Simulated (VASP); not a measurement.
A run of VASP 6.6.1 is set up as follows.

INCAR

```
ALGO     = Normal         # electronic algorithm
EDIFF    = 1E-6           # SCF threshold, eV
ENCUT    = 600            # plane-wave cutoff, eV
GGA      = PE             # functional
GGA_COMPAT= F            
ISIF     = 2              # what is computed and relaxed
ISMEAR   = -1             # smearing method
LASPH    = T              # aspherical terms in the spheres
LCHARG   = F              # write CHGCAR
LREAL    = F              # projectors in reciprocal space
LWAVE    = F              # write WAVECAR
NBANDS   = 21             # bands
NELM     = 120            # most SCF steps
PREC     = Accurate       # precision mode
SIGMA    = 0.02           # smearing width, eV
```

File KPOINTS:

```
k-points
0
Gamma
  9 9 4
```

The input POSCAR:

```
CdSiN2
1.0
    3.2124397667      0.0000000000      0.0000000000
   -1.6062198833      2.7820544461      0.0000000000
    0.0000000000      0.0000000000      5.8957652437
Cd Si N
1 1 2
Direct
    0.3333333333      0.6666666667      0.0100593009
    0.6666666667      0.3333333333      0.5235966066
    0.3333333333      0.6666666667      0.4097884848
    0.6666666667      0.3333333333      0.8065556076
```

Potentials or basis: VASP PAW PBE potentials, release 64 (Cd, Si, N).

The run is started by

```bash
$ cat potpaw_PBE.64/Cd/POTCAR potpaw_PBE.64/Si/POTCAR potpaw_PBE.64/N/POTCAR > POTCAR
$ mpirun -np 1 vasp_std > vasp.out
```

(1) Predict the pressure.

(2) Estimate the band gap on the k mesh.

(3) Estimate the largest force.

Results:

(1) -7.6 GPa.

(2) zero (filled and empty bands touch).

(3) 0.678 eV/Å.

Caveat: the cell stands under tension; semilocal functionals underestimate gaps, and a narrow one can read as zero.

Run time: the PBE single point behind this (4 atoms in its input) took 50 s of wall time on one MPI rank of Intel Xeon (Emerald Rapids). The host was shared with other jobs, which can slow a run.
